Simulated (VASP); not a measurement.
# Al (Fm-3m) in VASP: single point with LDA

Aim: the single point of Al with LDA.

Everything below comes from runs of VASP 6.6.1. Logs are shortened: lines on timing, memory, paths and dates and some standing lists are left out, and cuts for length are marked.

### Step 1. The cell of the first run

It takes space group Fm-3m (No. 225, cubic). The conventional cell has a = 4.039 Å, b = 4.039 Å, c = 4.039 Å, α = 90.00°, β = 90.00°, γ = 90.00°. Al (site symmetry m-3m) has 12 Al at 2.86 Å within 3.8 Å.

### Step 2. Single point, LDA

INCAR reads:

```
SYSTEM = Al
ALGO = Normal ; EDIFF = 1E-6
ENCUT = 500 ; GGA_COMPAT = .FALSE.
ISIF = 2 ; ISMEAR = 1
LASPH = .TRUE. ; LCHARG = .FALSE.
LREAL = .FALSE. ; LWAVE = .FALSE.
NBANDS = 38 ; NELM = 120
PREC = Accurate ; SIGMA = 0.1
```

KPOINTS reads:

```
k-points
0
G
  3 3 3
  0 0 0
```

POSCAR reads:

```
Al
1.0
   -4.0389296000      4.0389296000      4.0389296000
    4.0389296000     -4.0389296000      4.0389296000
    4.0389296000      4.0389296000     -4.0389296000
Al
16
Direct
    0.0000000000      0.0000000000      0.0000000000
    0.0000000000      0.2500000000      0.7500000000
    0.0000000000      0.5000000000      0.5000000000
    0.0000000000      0.7500000000      0.2500000000
    0.2500000000      0.0000000000      0.7500000000
    0.2500000000      0.2500000000      0.5000000000
    0.2500000000      0.5000000000      0.2500000000
    0.2500000000      0.7500000000      0.0000000000
    0.5000000000      0.0000000000      0.5000000000
    0.5000000000      0.2500000000      0.2500000000
    0.5000000000      0.5000000000      0.0000000000
    0.5000000000      0.7500000000      0.7500000000
    0.7500000000      0.0000000000      0.2500000000
    0.7500000000      0.2500000000      0.0000000000
    0.7500000000      0.5000000000      0.7500000000
    0.7500000000      0.7500000000      0.5000000000
```

Potentials or basis: VASP PAW LDA potentials, release 64 (Al).

Launch:

```
cat potpaw_LDA.64/Al/POTCAR > POTCAR
mpirun -np 1 vasp_std > vasp.out
```

OUTCAR:

```text
SYSTEM = Al
   EDIFF = 1E-6
   ENCUT = 500
   ISIF = 2
   ISMEAR = 1
   LASPH = .TRUE.
   LREAL = .FALSE.
   NELM = 120
   PREC = Accurate

 ion  position               nearest neighbor table
   1  0.000  0.000  0.000-   2 2.86   4 2.86   5 2.86   6 2.86   8 2.86  13 2.86  14 2.86  16 2.86
                            10 2.86   7 2.86  15 2.86  12 2.86
   2  0.000  0.250  0.750-   1 2.86   3 2.86   5 2.86   6 2.86   7 2.86  14 2.86  15 2.86  13 2.86
                            11 2.86   8 2.86  16 2.86   9 2.86
   3  0.000  0.500  0.500-   2 2.86   4 2.86   6 2.86   7 2.86   8 2.86  15 2.86  16 2.86  14 2.86
                            12 2.86   5 2.86  13 2.86  10 2.86
   4  0.000  0.750  0.250-   1 2.86   3 2.86   5 2.86   7 2.86   8 2.86  13 2.86  16 2.86  15 2.86
                             9 2.86   6 2.86  14 2.86  11 2.86
   5  0.250  0.000  0.750-   1 2.86   2 2.86   6 2.86   8 2.86   9 2.86  10 2.86  12 2.86   4 2.86
                            14 2.86  11 2.86   3 2.86  16 2.86
   6  0.250  0.250  0.500-   2 2.86   3 2.86   5 2.86   7 2.86   9 2.86  10 2.86  11 2.86   1 2.86
                            15 2.86  12 2.86   4 2.86  13 2.86
   7  0.250  0.500  0.250-   3 2.86   4 2.86   6 2.86   8 2.86  10 2.86  11 2.86  12 2.86   2 2.86
                            16 2.86   9 2.86   1 2.86  14 2.86
   8  0.250  0.750  0.000-   1 2.86   4 2.86   5 2.86   7 2.86   9 2.86  11 2.86  12 2.86   3 2.86
                            13 2.86  10 2.86   2 2.86  15 2.86
   9  0.500  0.000  0.500-   5 2.86   6 2.86  10 2.86  12 2.86  13 2.86  14 2.86  16 2.86   8 2.86
                             2 2.86  15 2.86   7 2.86   4 2.86
  10  0.500  0.250  0.250-   6 2.86   7 2.86   9 2.86  11 2.86  13 2.86  14 2.86  15 2.86   5 2.86
                            16 2.86   3 2.86   8 2.86   1 2.86
  11  0.500  0.500  0.000-   7 2.86   8 2.86  10 2.86  12 2.86  14 2.86  15 2.86  16 2.86   6 2.86
                             4 2.86  13 2.86   5 2.86   2 2.86
  12  0.500  0.750  0.750-   5 2.86   8 2.86   9 2.86  11 2.86  13 2.86  15 2.86  16 2.86   7 2.86
                            14 2.86   1 2.86   6 2.86   3 2.86
  13  0.750  0.000  0.250-   1 2.86   2 2.86   4 2.86   9 2.86  10 2.86  14 2.86  16 2.86  12 2.86
                             6 2.86   3 2.86  11 2.86   8 2.86
  14  0.750  0.250  0.000-   1 2.86   2 2.86   3 2.86  10 2.86  11 2.86  13 2.86  15 2.86   9 2.86
                             7 2.86   4 2.86  12 2.86   5 2.86
  15  0.750  0.500  0.750-   2 2.86   3 2.86   4 2.86  11 2.86  12 2.86  14 2.86  16 2.86  10 2.86
                             8 2.86   1 2.86   9 2.86   6 2.86
  16  0.750  0.750  0.500-   1 2.86   3 2.86   4 2.86   9 2.86  12 2.86  13 2.86  15 2.86  11 2.86
                             5 2.86   2 2.86  10 2.86   7 2.86

  LATTYP: Found a body centered cubic cell.
 ALAT       =     8.0778592000

  Lattice vectors:

 A1 = (  -4.0389296000,   4.0389296000,   4.0389296000)
 A2 = (   4.0389296000,  -4.0389296000,   4.0389296000)
 A3 = (   4.0389296000,   4.0389296000,  -4.0389296000)

Analysis of symmetry for initial positions (statically):
=====================================================================
 Subroutine PRICEL returns following result:

  LATTYP: Found a face centered cubic cell.
 ALAT       =     4.0389296000

  Lattice vectors:

 A1 = (   2.0194648000,  -2.0194648000,   0.0000000000)
 A2 = (  -0.0000000000,  -2.0194648000,  -2.0194648000)
 A3 = (   2.0194648000,   0.0000000000,  -2.0194648000)

  16 primitive cells build up your supercell.

 Routine SETGRP: Setting up the symmetry group for a
 body centered cubic supercell.

 Subroutine GETGRP returns: Found 48 space group operations
 (whereof 48 operations were pure point group operations)
 out of a pool of 48 trial point group operations.

The static configuration has the point symmetry O_h .

Analysis of symmetry for dynamics (positions and initial velocities):
=====================================================================
 Subroutine PRICEL returns following result:

  LATTYP: Found a face centered cubic cell.
 ALAT       =     4.0389296000

  Lattice vectors:

 A1 = (   2.0194648000,  -2.0194648000,   0.0000000000)
 A2 = (  -0.0000000000,  -2.0194648000,  -2.0194648000)
 A3 = (   2.0194648000,   0.0000000000,  -2.0194648000)

  16 primitive cells build up your supercell.

 Routine SETGRP: Setting up the symmetry group for a
 body centered cubic supercell.

 Subroutine GETGRP returns: Found 48 space group operations
 (whereof 48 operations were pure point group operations)
 out of a pool of 48 trial point group operations.

The dynamic configuration has the point symmetry O_h .

 Subroutine INISYM returns: Found 48 space group operations
 (whereof 48 operations are pure point group operations),
 and found    16 'primitive' translations

[... 32 lines left out ...]
     0.000000000  0.041265059  0.041265059     0.333333333  0.000000000  0.000000000
     0.041265059  0.000000000  0.041265059     0.000000000  0.333333333  0.000000000
     0.041265059  0.041265059  0.000000000     0.000000000  0.000000000  0.333333333

  Length of vectors
     0.058357606  0.058357606  0.058357606

  Shift w.r.t. Gamma in fractional coordinates (k-lattice)
     0.000000000  0.000000000  0.000000000

 Subroutine IBZKPT returns following result:
 ===========================================

 Found      4 irreducible k-points:

 Following reciprocal coordinates:
            Coordinates               Weight
  0.000000  0.000000  0.000000      1.000000
  0.333333  0.000000  0.000000     12.000000
  0.333333  0.333333  0.000000      8.000000
 -0.333333  0.333333  0.333333      6.000000
   k-points           NKPTS =      4   k-points in BZ     NKDIM =      4   number of bands    NBANDS=     38
   number of dos      NEDOS =    301   number of ions     NIONS =     16
   total plane-waves  NPLWV = 157464
   dimension x,y,z NGX =    54 NGY =   54 NGZ =   54
   dimension x,y,z NGXF=   108 NGYF=  108 NGZF=  108
   ions per type =              16
   NGX,Y,Z   is equivalent  to a cutoff of  12.83, 12.83, 12.83 a.u.
   NGXF,Y,Z  is equivalent  to a cutoff of  25.67, 25.67, 25.67 a.u.
 SYSTEM =  Al
   PREC   = accura    normal or accurate (medium, high low for compatibility)
   ISTART =      0    job   : 0-new  1-cont  2-samecut
   ICHARG =      2    charge: 1-file 2-atom 10-const
   ISPIN  =      1    spin polarized calculation?
   LNONCOLLINEAR =      F non collinear calculations
   LSORBIT =      F    spin-orbit coupling
   LASPH  =      T    aspherical Exc in radial PAW
   ENCUT  =  500.0 eV  36.75 Ry    6.06 a.u.  12.75 12.75 12.75*2*pi/ulx,y,z
   NELM   =    120;   NELMIN=  2; NELMDL= -5     # of ELM steps
   EDIFF  = 0.1E-05   stopping-criterion for ELM
   LREAL  =      F    real-space projection
   EDIFFG = 0.1E-04   stopping-criterion for IOM
   NSW    =      0    number of steps for IOM
   IBRION =     -1    ionic relax: 0-MD 1-quasi-New 2-CG
   NFREE  =      0    steps in history (QN), initial steepest desc. (CG)
   ISIF   =      2    stress and relaxation
   ISYM   =      2    0-nonsym 1-usesym 2-fastsym
   POTIM  = 0.5000    time-step for ionic-motion
   TEBEG  =    0.0;   TEEND  =   0.0 temperature during run
   PSTRESS=    0.0 pullay stress
   NELECT =      48.0000    total number of electrons
   NUPDOWN=      -1.0000    fix difference up-down
   EMIN   =  10.00;   EMAX   =-10.00  energy-range for DOS
   EFERMI =   0.00;   METHOD = LEGACY
   ISMEAR =     1;   SIGMA  =   0.10  broadening in eV -4-tet -1-fermi 0-gaus
   EFERMI_NEDOS =   21; number of points for ismear=-14 and -15
   IALGO  =     38    algorithm
   IMIX   =      4    mixing-type and parameters
     AMIX     =   0.40;   BMIX     =  1.00
     AMIX_MAG =   1.60;   BMIX_MAG =  1.00
  volume/ion in A,a.u.               =      16.47       111.16
  Fermi-wavevector in a.u.,A,eV,Ry     =   0.927974  1.753616 11.716453  0.861135
  Thomas-Fermi vector in A             =   2.054101
   LORBIT       =      0    0 simple, 1 ext, 2 COOP (PROOUT), +10 PAW based schemes
   GGA     = CA    functional components
   LHFCALC =     F    Hartree Fock is set to
   AEXX    =    0.0000 exact exchange contribution
   IVDW    =     0    specifies the selected vdW correction
   LEPSILON=     F    determine dielectric tensor
   LRPA    =     F    only Hartree local field effects (RPA)
 non-spin polarized calculation
 Methfessel and Paxton  Order N= 1 SIGMA  =   0.10
  energy-cutoff  :      500.00
  volume of cell :      263.55
 maximum number of plane-waves:      6707
 NGX is ok and might be reduce to    54

 number of electron      48.0000001 magnetization

 Free energy of the ion-electron system (eV)
  ---------------------------------------------------
  ext. energy  EPLUGINS =         0.00000000
  ---------------------------------------------------
  free energy    TOTEN  =       -67.78165143 eV

  energy without entropy =      -67.77548993  energy(sigma->0) =      -67.77959760

 E-fermi :   8.2061     XC(G=0): -10.3503

 val. band max:        8.1732904248   @ k =   0.3333   0.0000   0.0000
 cond. band min:       8.3003301081   @ k =   0.3333   0.3333   0.0000
 fundamental gap:      0.1270396832
 Fermi energy:         8.2061318105

 k-point     1 :       0.0000    0.0000    0.0000
  band No.  band energies     occupation
      1      -3.3033      2.00000
      2       1.1515      2.00000
      3       1.1515      2.00000
      4       1.1515      2.00000
      5       1.1515      2.00000
      6       1.1515      2.00000
[... 145 lines left out ...]
     35      10.8807      0.00000
     36      10.8807      0.00000
 [bands above 36 left out]

------------------------ aborting loop because EDIFF is reached ----------------------------------------

  FORCE on cell =-STRESS in cart. coord.  units (eV):
  Direction    XX          YY          ZZ          XY          YZ          ZX
  --------------------------------------------------------------------------------------
  -------------------------------------------------------------------------------------
  Total       -5.1847702     -5.1847702     -5.1847702     -0.0000000     -0.0000000     -0.0000000
  in kB      -31.5196404    -31.5196404    -31.5196404     -0.0000000     -0.0000000     -0.0000000
  external PRESSURE =     -31.5196404 kB  Pullay stress =       0.0000000 kB

 VOLUME and BASIS-vectors are now :
 -----------------------------------------------------------------------------
  energy-cutoff  :      500.00
  volume of cell :      263.55
      direct lattice vectors                 reciprocal lattice vectors
    -4.038929600  4.038929600  4.038929600     0.000000000  0.123795176  0.123795176
     4.038929600 -4.038929600  4.038929600     0.123795176  0.000000000  0.123795176
     4.038929600  4.038929600 -4.038929600     0.123795176  0.123795176  0.000000000

 POSITION                                       TOTAL-FORCE (eV/Angst)
 -----------------------------------------------------------------------------------
      0.00000      0.00000      0.00000         0.000000     -0.000000     -0.000000
      4.03893      2.01946     -2.01946        -0.000000      0.000000      0.000000
      4.03893      0.00000      0.00000        -0.000000      0.000000      0.000000
      4.03893     -2.01946      2.01946         0.000000      0.000000     -0.000000
      2.01946      4.03893     -2.01946        -0.000000     -0.000000     -0.000000
      2.01946      2.01946      0.00000         0.000000      0.000000      0.000000
[... 8 lines left out ...]
      2.01946      4.03893      2.01946        -0.000000      0.000000      0.000000
      2.01946      2.01946      4.03893         0.000000     -0.000000     -0.000000
 -----------------------------------------------------------------------------------
    total drift:                                0.000000      0.000000     -0.000000

  FREE ENERGIE OF THE ION-ELECTRON SYSTEM (eV)
  ---------------------------------------------------
  free  energy   TOTEN  =       -67.7816514326 eV

  energy  without entropy=      -67.7754899347  energy(sigma->0) =      -67.77959760
```

Run time: 40 s. Hardware: 1 thread of Intel Xeon (Emerald Rapids), shared host; peak memory 0.28 GiB.

Results:

* Free energy: -67.7817 eV
* Pressure: -3.2 GPa
* Band gap on the k mesh: zero (bands 24 and 25 overlap by 2.19 eV)

Caveat: the k points lie up to 0.37 Å⁻¹ apart, too coarse for converged energies and pressures of a metal.

The gap in the log of VASP goes by the Fermi energy; the results here count the filled bands.